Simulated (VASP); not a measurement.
# Zn in VASP: a series of runs

Zn is run at these levels: PBEsol; tasks: single point.

Program: VASP 6.6.1. These are calculated values, not measurements. Logs are shortened: lines on timing, memory, paths and dates and some standing lists are left out, and cuts for length are marked.

## (1) The cell of the first run

The structure is monoclinic, space group C2 (No. 5). Conventional cell: a = 6.276 Å, b = 8.876 Å, c = 5.435 Å, α = 90.00°, β = 125.26°, γ = 90.00°. Within 3.7 Å of Zn (site symmetry 1) lie 12 Zn at 2.65 to 3.69 Å. Zn (site symmetry 2) has 12 Zn at 2.72 to 3.56 Å within 3.6 Å. Within 3.6 Å of Zn (site symmetry 2) lie 12 Zn at 2.72 to 3.37 Å. Within 3.4 Å of Zn (site symmetry 1) lie 10 Zn at 2.60 to 2.88 Å. Within 3.6 Å of Zn (site symmetry 2) lie 12 Zn at 2.74 to 3.55 Å.

## (2) Single point, PBEsol

File INCAR:

```
ALGO = Normal ; EDIFF = 1E-6
ENCUT = 400 ; GGA = PS
GGA_COMPAT = False ; ISIF = 2
ISMEAR = 0 ; LASPH = True
LCHARG = False ; LREAL = False
LWAVE = False ; NBANDS = 51
NELM = 120 ; PREC = Accurate
SIGMA = 0.1
```

File KPOINTS:

```
k-points
0
Gamma
  2 2 2
```

File POSCAR:

```
Zn
1.0
   -3.1380800000      3.1380800000      3.1380800000
    3.1380800000     -3.1380800000      3.1380800000
    3.1380800000      3.1380800000     -3.1380800000
Zn
7
Direct
    0.0509499439      0.0715150665      0.5625927319
   -0.0509499439      0.4374072681     -0.0715150665
    0.0000000000      0.5289715367      0.4710284633
    0.5000000000      0.0139719191     -0.0139719191
    0.4447420079     -0.0832223844      0.4343648027
    0.5552579921      0.5656351973      0.0832223844
    0.5000000000      0.4657212372      0.5342787628
```

Potentials or basis: VASP PAW PBE potentials, release 64 (Zn).

On the command line:

```bash
> cat potpaw_PBE.64/Zn/POTCAR > POTCAR
> mpirun -np 1 vasp_std > vasp.out
```

OUTCAR:

```text
EDIFF = 1E-6
   ENCUT = 400
   GGA = PS
   ISIF = 2
   ISMEAR = 0
   LASPH = True
   LREAL = False
   NELM = 120
   PREC = Accurate

 ion  position               nearest neighbor table
   1  0.051  0.072  0.563-   2 2.65   6 2.69   3 2.72   7 2.75   5 2.75   6 2.75   3 2.77   5 2.88
                             4 2.93
   2  0.949  0.437  0.928-   1 2.65   5 2.69   3 2.72   7 2.75   6 2.75   5 2.75   3 2.77   6 2.88
                             4 2.93
   3  0.000  0.529  0.471-   4 2.72   4 2.72   2 2.72   1 2.72   5 2.74   6 2.74   1 2.77   2 2.77
                             7 2.78   7 2.78
   4  0.500  0.014  0.986-   3 2.72   3 2.72   6 2.75   5 2.75   5 2.76   6 2.76   1 2.93   2 2.93

   5  0.445  0.917  0.434-   6 2.60   2 2.69   7 2.74   3 2.74   4 2.75   1 2.75   2 2.75   4 2.76
                             7 2.77   1 2.88
   6  0.555  0.566  0.083-   5 2.60   1 2.69   7 2.74   3 2.74   4 2.75   2 2.75   1 2.75   4 2.76
                             7 2.77   2 2.88
   7  0.500  0.466  0.534-   6 2.74   5 2.74   1 2.75   2 2.75   5 2.77   6 2.77   3 2.78   3 2.78

  LATTYP: Found a body centered cubic cell.
 ALAT       =     6.2761600000

  Lattice vectors:

 A1 = (  -3.1380800000,   3.1380800000,   3.1380800000)
 A2 = (   3.1380800000,  -3.1380800000,   3.1380800000)
 A3 = (   3.1380800000,   3.1380800000,  -3.1380800000)

Analysis of symmetry for initial positions (statically):
=====================================================================
 Subroutine PRICEL returns:
 Original cell was already a primitive cell.

 Routine SETGRP: Setting up the symmetry group for a
 body centered cubic supercell.

 Subroutine GETGRP returns: Found  2 space group operations
 (whereof  2 operations were pure point group operations)
 out of a pool of 48 trial point group operations.

The static configuration has the point symmetry C_2 .

Analysis of symmetry for dynamics (positions and initial velocities):
=====================================================================
 Subroutine PRICEL returns:
 Original cell was already a primitive cell.

 Routine SETGRP: Setting up the symmetry group for a
 body centered cubic supercell.

 Subroutine GETGRP returns: Found  2 space group operations
 (whereof  2 operations were pure point group operations)
 out of a pool of 48 trial point group operations.

The dynamic configuration has the point symmetry C_2 .
[... 91 lines left out ...]
   LREAL  =      F    real-space projection
   EDIFFG = 0.1E-04   stopping-criterion for IOM
   NSW    =      0    number of steps for IOM
   IBRION =     -1    ionic relax: 0-MD 1-quasi-New 2-CG
   NFREE  =      0    steps in history (QN), initial steepest desc. (CG)
   ISIF   =      2    stress and relaxation
   ISYM   =      2    0-nonsym 1-usesym 2-fastsym
   POTIM  = 0.5000    time-step for ionic-motion
   TEBEG  =    0.0;   TEEND  =   0.0 temperature during run
   PSTRESS=    0.0 pullay stress
   NELECT =      84.0000    total number of electrons
   NUPDOWN=      -1.0000    fix difference up-down
   EMIN   =  10.00;   EMAX   =-10.00  energy-range for DOS
   EFERMI =   0.00;   METHOD = LEGACY
   ISMEAR =     0;   SIGMA  =   0.10  broadening in eV -4-tet -1-fermi 0-gaus
   EFERMI_NEDOS =   21; number of points for ismear=-14 and -15
   IALGO  =     38    algorithm
   IMIX   =      4    mixing-type and parameters
     AMIX     =   0.40;   BMIX     =  1.00
     AMIX_MAG =   1.60;   BMIX_MAG =  1.00
  volume/ion in A,a.u.               =      17.66       119.17
  Fermi-wavevector in a.u.,A,eV,Ry     =   1.439298  2.719878 28.185522  2.071577
  Thomas-Fermi vector in A             =   2.558169
   LORBIT       =      0    0 simple, 1 ext, 2 COOP (PROOUT), +10 PAW based schemes
   GGA     = PS    functional components
   LHFCALC =     F    Hartree Fock is set to
   AEXX    =    0.0000 exact exchange contribution
   IVDW    =     0    specifies the selected vdW correction
   LEPSILON=     F    determine dielectric tensor
   LRPA    =     F    only Hartree local field effects (RPA)
 non-spin polarized calculation
 Gauss-broadening in eV      SIGMA  =   0.10
  energy-cutoff  :      400.00
  volume of cell :      123.61
 maximum number of plane-waves:      2250
 NGX is ok and might be reduce to    36

 number of electron      84.0000005 magnetization

 Free energy of the ion-electron system (eV)
  ---------------------------------------------------
  ext. energy  EPLUGINS =         0.00000000
  ---------------------------------------------------
  free energy    TOTEN  =       -10.66687179 eV

  energy without entropy =      -10.66441754  energy(sigma->0) =      -10.66564467

 E-fermi :   1.8130     XC(G=0): -10.8320

 val. band max:        1.6581402487   @ k =   0.5000   0.0000   0.5000
 cond. band min:       1.9480867485   @ k =   0.5000   0.0000   0.0000
 fundamental gap:      0.2899464998
 Fermi energy:         1.8129761378

 k-point     1 :       0.0000    0.0000    0.0000
  band No.  band energies     occupation
      1      -7.7088      2.00000
      2      -6.2423      2.00000
      3      -6.2236      2.00000
      4      -6.1576      2.00000
      5      -6.1398      2.00000
      6      -6.0996      2.00000
[... 313 lines left out ...]
     50      11.1748      0.00000
     51      11.2934      0.00000

------------------------ aborting loop because EDIFF is reached ----------------------------------------

  FORCE on cell =-STRESS in cart. coord.  units (eV):
  Direction    XX          YY          ZZ          XY          YZ          ZX
  --------------------------------------------------------------------------------------
  -------------------------------------------------------------------------------------
  Total       -3.9360323     -6.6341617     -6.6341617      1.1936216     -0.1805406      1.1936216
  in kB      -51.0172693    -85.9893384    -85.9893384     15.4712433     -2.3400952     15.4712444
  external PRESSURE =     -74.3319821 kB  Pullay stress =       0.0000000 kB

 VOLUME and BASIS-vectors are now :
 -----------------------------------------------------------------------------
  energy-cutoff  :      400.00
  volume of cell :      123.61
      direct lattice vectors                 reciprocal lattice vectors
    -3.138080000  3.138080000  3.138080000     0.000000000  0.159333095  0.159333095
     3.138080000 -3.138080000  3.138080000     0.159333095  0.000000000  0.159333095
     3.138080000  3.138080000 -3.138080000     0.159333095  0.159333095  0.000000000

 POSITION                                       TOTAL-FORCE (eV/Angst)
 -----------------------------------------------------------------------------------
      1.83000      1.70093     -1.38116         0.002638     -0.000314     -0.007013
      1.30808      4.51924      1.43715        -0.002638      0.007013      0.000314
      3.13808     -0.18183      0.18183        -0.000000      0.006903     -0.006903
      1.56904      4.61943     -1.48135        -0.000000     -0.004568      0.004568
      2.84436     -0.11821      2.90949         0.002892     -0.001351      0.002626
      0.29372      0.22859      3.25629        -0.002892     -0.002626      0.001351
      1.56904      1.78418      1.35390        -0.000000     -0.005057      0.005057
 -----------------------------------------------------------------------------------
    total drift:                               -0.000003     -0.000845      0.000837

  FREE ENERGIE OF THE ION-ELECTRON SYSTEM (eV)
  ---------------------------------------------------
  free  energy   TOTEN  =       -10.6668717900 eV

  energy  without entropy=      -10.6644175406  energy(sigma->0) =      -10.66564467
```

OSZICAR:

```text
N       E                     dE             d eps       ncg     rms          rms(c)
DAV:   1     0.537112989004E+03    0.53711E+03   -0.34595E+04   612   0.212E+03
DAV:   2     0.333224023673E+02   -0.50379E+03   -0.48982E+03   612   0.430E+02
DAV:   3    -0.105744003002E+02   -0.43897E+02   -0.43138E+02   630   0.136E+02
DAV:   4    -0.114758363834E+02   -0.90144E+00   -0.90027E+00   680   0.215E+01
DAV:   5    -0.114779422853E+02   -0.21059E-02   -0.21058E-02   668   0.952E-01    0.644E+00
DAV:   6    -0.107073065037E+02    0.77064E+00   -0.41569E+00   690   0.257E+01    0.487E+00
DAV:   7    -0.106837584356E+02    0.23548E-01   -0.24575E-01   668   0.736E+00    0.257E+00
DAV:   8    -0.106688710864E+02    0.14887E-01   -0.60514E-02   693   0.878E+00    0.510E-01
DAV:   9    -0.106666582300E+02    0.22129E-02   -0.16278E-02   681   0.370E+00    0.142E-01
DAV:  10    -0.106666036075E+02    0.54622E-04   -0.63962E-03   866   0.154E+00    0.735E-02
DAV:  11    -0.106668726194E+02   -0.26901E-03   -0.35045E-03   627   0.851E-01    0.377E-02
DAV:  12    -0.106668671500E+02    0.54695E-05   -0.15716E-04   682   0.175E-01    0.265E-02
DAV:  13    -0.106668753927E+02   -0.82427E-05   -0.88372E-05   660   0.162E-01    0.175E-02
DAV:  14    -0.106668714913E+02    0.39014E-05   -0.17556E-05   681   0.159E-01    0.437E-03
DAV:  15    -0.106668717900E+02   -0.29872E-06   -0.63447E-06   555   0.355E-02
   1 F= -.10666872E+02 E0= -.10665645E+02  d E =-.245425E-02
```

stdout:

```text
POSCAR found type information on POSCAR Zn
 POSCAR found :  1 types and       7 ions
 scaLAPACK will be used
 -----------------------------------------------------------------------------
|                                                                             |
|                                                                             |
|     You enforced a specific xc type in the INCAR file but a different       |
|     I HOPE YOU KNOW WHAT YOU ARE DOING!                                     |
|                                                                             |
 -----------------------------------------------------------------------------

 LDA part: xc-table for (Slater+PW92), standard interpolation
 POSCAR, INCAR and KPOINTS ok, starting setup
 FFT: planning ... GRIDC
 FFT: planning ... GRID_SOFT
 FFT: planning ... GRID
 WAVECAR not read
 entering main loop
```

It took 33 s on 1 thread of Intel Xeon 8481C, shared host; peak memory 0.2 GiB.

What came out:

* Free energy: -10.6669 eV
* Pressure: -7.4 GPa
* Largest force: 0.010 eV/Å
* Band gap on the k mesh: zero (bands 42 and 43 overlap by 3.23 eV)

Forces on the atoms (eV/Å):
```
Zn   0.003  0.000 -0.007
Zn  -0.003  0.007  0.000
Zn   0.000  0.007 -0.007
Zn   0.000 -0.005  0.005
Zn   0.003 -0.001  0.003
Zn  -0.003 -0.003  0.001
Zn   0.000 -0.005  0.005
```

Levels at points of the mesh, in eV from the Fermi level:
```tsv
k point	band 39	band 40	band 41	band 42	band 43	band 44
(0.00, 0.00, 0.00)	-2.24	-1.01	-0.92	-0.75	-0.75	-0.65
(0.50, 0.00, 0.00)	-3.25	-2.55	-2.08	0.14	1.12	1.18
(0.00, 0.50, 0.00)	-3.15	-2.66	-2.27	0.25	0.92	1.44
(0.50, 0.00, 0.50)	-3.19	-2.56	-2.15	-0.15	0.87	1.45
(0.00, 0.50, 0.50)	-3.14	-2.65	-2.25	0.29	0.77	1.36
(0.50, 0.50, 0.50)	-5.04	-4.91	-3.02	2.48	2.69	2.70
```

Caveat: the k points lie up to 0.71 Å⁻¹ apart, too coarse for converged energies and pressures of a metal; the PAW data sets were made with another functional, which shifts forces and pressure a little.

## (3) Single point, PBEsol

File INCAR:

```
PREC = Accurate
ENCUT = 400
EDIFF = 1E-6
ISMEAR = 0
SIGMA = 0.1
LREAL = False
LASPH = True
NELM = 120
ALGO = Normal
ISIF = 2
LWAVE = False
LCHARG = False
GGA = PS
NBANDS = 51
GGA_COMPAT = False
```

File KPOINTS:

```
regular mesh
0
Gamma
  2 2 2
```

File POSCAR:

```
Zn
1.0
   -3.1380800000      3.1380800000      3.1380800000
    3.1380800000     -3.1380800000      3.1380800000
    3.1380800000      3.1380800000     -3.1380800000
Zn
7
Direct
   -0.0203873069     -0.0716555983     -0.0063828838
   -0.0115887740      0.4308827372      0.0134719319
    0.0362398345      0.5379411933      0.5685944909
    0.5279972149      0.0847178848      0.0173175955
    0.4837808469     -0.0165453080      0.4696723793
    0.5121054913      0.5643254793     -0.0064075804
    0.4718523747      0.4703336116      0.4437337480
```

Potentials or basis: VASP PAW PBE potentials, release 64 (Zn).

On the command line:

```bash
> cat potpaw_PBE.64/Zn/POTCAR > POTCAR
> mpirun -np 1 vasp_std > vasp.out
```

Run time: 38 s. Hardware: 1 thread of Intel Xeon 8481C, shared host; peak memory 0.2 GiB.

The run converged. Its results:

| Item | Value |
| --- | --- |
| Free energy | -10.6668 eV |
| Pressure | -7.4 GPa |
| Largest force | 0.018 eV/Å |
| Band gap on the k mesh | zero (bands 42 and 43 overlap by 3.22 eV) |

Forces in eV/Å, atoms in the order of the input:
```
Zn  -0.005  0.001  0.002
Zn   0.014 -0.001  0.002
Zn  -0.015 -0.010 -0.001
Zn  -0.001  0.011 -0.011
Zn  -0.001 -0.001 -0.002
Zn  -0.004 -0.001  0.010
Zn   0.011  0.002  0.000
```

Stress tensor (GPa, compression positive):
```
-8.58  0.21  1.58
 0.21 -8.65 -1.53
 1.58 -1.53 -5.00
```

Levels at points of the mesh, in eV from the Fermi level:
```tsv
k point	band 37	band 38	band 39	band 40	band 41	band 42	band 43	band 44	band 45	band 46
(0.00, 0.00, 0.00)	-2.47	-2.37	-2.24	-1.04	-0.95	-0.77	-0.75	-0.66	-0.58	-0.53
(0.50, 0.00, 0.00)	-6.62	-3.55	-3.19	-2.58	-2.16	-0.16	0.87	1.43	2.39	4.05
(0.00, 0.50, 0.00)	-6.63	-3.50	-3.16	-2.67	-2.28	0.24	0.92	1.44	1.88	4.32
(0.00, 0.00, 0.50)	-6.58	-3.53	-3.14	-2.66	-2.26	0.29	0.75	1.34	1.91	4.25
(0.50, 0.00, 0.50)	-6.62	-3.54	-3.19	-2.58	-2.17	-0.18	0.84	1.46	2.42	4.03
(0.50, 0.50, 0.00)	-6.62	-3.66	-3.26	-2.56	-2.09	0.15	1.09	1.19	2.07	4.17
(0.00, 0.50, 0.50)	-6.62	-3.51	-3.15	-2.67	-2.28	0.24	0.92	1.42	1.89	4.32
(0.50, 0.50, 0.50)	-5.57	-5.07	-5.05	-4.91	-3.04	2.47	2.68	2.69	2.70	3.37
```

Caveat: the k points lie up to 0.71 Å⁻¹ apart, too coarse for converged energies and pressures of a metal; the PAW data sets were made with another functional, which shifts forces and pressure a little.

The gap in the log of VASP goes by the Fermi energy; the results here count the filled bands.